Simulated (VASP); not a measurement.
Mg2GaO3:

```xyz
6
Lattice="3.9226 0.0000 0.0000 -1.9613 3.3970 0.0000 0.0000 0.0000 6.2940" Properties=species:S:1:pos:R:3 pbc="T T T"
Mg    0.0000    2.2647    1.6097
Mg    1.9613    1.1323    4.6843
Ga    0.0000    0.0000    0.0000
O     0.0000    2.2647    4.0659
O     1.9613    1.1323    2.2281
O     0.0000    0.0000    3.1470
```

| Item | Value |
| --- | --- |
| Program | VASP 6.6.1 |
| Task | relaxation of cell and atoms |
| Functional | PBE |
| Potentials or basis | VASP PAW PBE potentials, release 64 (Mg, Ga_d, O) |
| Cutoff | 600 eV |
| k mesh | 6 × 6 × 4 |
| Occupations | gaussian, width 0.1 eV |
| Spin | collinear spin, ferromagnetic start |
| Starting moments | [0.0, 0.0, 0.0, 0.55, 0.55, 1.44] μB |

At the start: pressure -7.8 GPa; volume 13.98 Å³/atom.

Task: How do energy, volume and symmetry change on relaxing?

Result: Over 24 steps the energy falls by 1613.3 meV/atom and the volume is 10.46 Å³/atom (-25.2 %); space group P-3m1 (No. 164, to 0.1 Å) before and after; moment 0.00 μB per cell.

Step by step:
| step | energy change (eV) | largest force (eV/Å) | pressure (GPa) | volume (Å³) |
| --- | --- | --- | --- | --- |
| 1 | 0.0000 | 3.6337 | -7.83 | 83.87 |
| 2 | -1.7955 | 3.3028 | -2.50 | 75.85 |
| 3 | -2.6428 | 6.7480 | 50.26 | 54.88 |
| 4 | -3.3439 | 3.4374 | 13.33 | 65.21 |
| 5 | -3.3820 | 4.9688 | 33.83 | 58.41 |
| 6 | -3.5427 | 4.0860 | 24.29 | 61.18 |
| 7 | -4.4338 | 3.6730 | 19.73 | 61.82 |
| 8 | -5.3667 | 2.5765 | 10.36 | 63.20 |
| 9 | -5.3817 | 2.6932 | 9.33 | 63.41 |
| 10 | -5.9236 | 1.8159 | 1.55 | 65.62 |
| 11 | -6.3947 | 1.0662 | -6.91 | 69.22 |
| 12 | -6.6299 | 0.6867 | -16.47 | 76.67 |
| 13 | -7.1772 | 0.7657 | -16.00 | 75.37 |
| 14 | -8.5448 | 1.3737 | -11.94 | 71.07 |
| 15 | -5.9844 | 5.2036 | 21.46 | 61.03 |
| 16 | -8.6738 | 2.1734 | -8.54 | 69.37 |
| 17 | -9.0507 | 1.6357 | -4.80 | 66.68 |
| 18 | -9.3617 | 0.9669 | 3.95 | 62.27 |
| 19 | -9.3657 | 1.0752 | 5.61 | 61.61 |
| 20 | -9.5202 | 0.9407 | 2.82 | 62.47 |
| 21 | -9.6178 | 0.7566 | -1.32 | 63.80 |
| 22 | -9.6744 | 0.2005 | -1.11 | 63.42 |
| 23 | -9.6781 | 0.0576 | -0.99 | 63.29 |
| 24 | -9.6800 | 0.0310 | 0.24 | 62.76 |

Final structure:
```
CELL_PARAMETERS angstrom
3.07389 0.00000 0.00000
-1.53694 2.66206 0.00000
0.00000 0.00000 7.66984
ATOMIC_POSITIONS crystal
Mg 0.33333 0.66667 0.34142
Mg 0.66667 0.33333 0.65858
Ga 0.00000 0.00000 0.00000
O 0.33333 0.66667 0.81302
O 0.66667 0.33333 0.18698
O 0.00000 0.00000 0.50000
```

Caveat: the volume moved by over 15 % at a fixed basis, so the end points are rough.

Timing: the PBE cell relaxation behind this (6 atoms in its input) took 33 min of wall time on one MPI rank of Intel Xeon 6975P-C (Granite Rapids). Launch command: `mpirun -np 1 vasp_std > vasp.out`. The host was shared with other jobs.
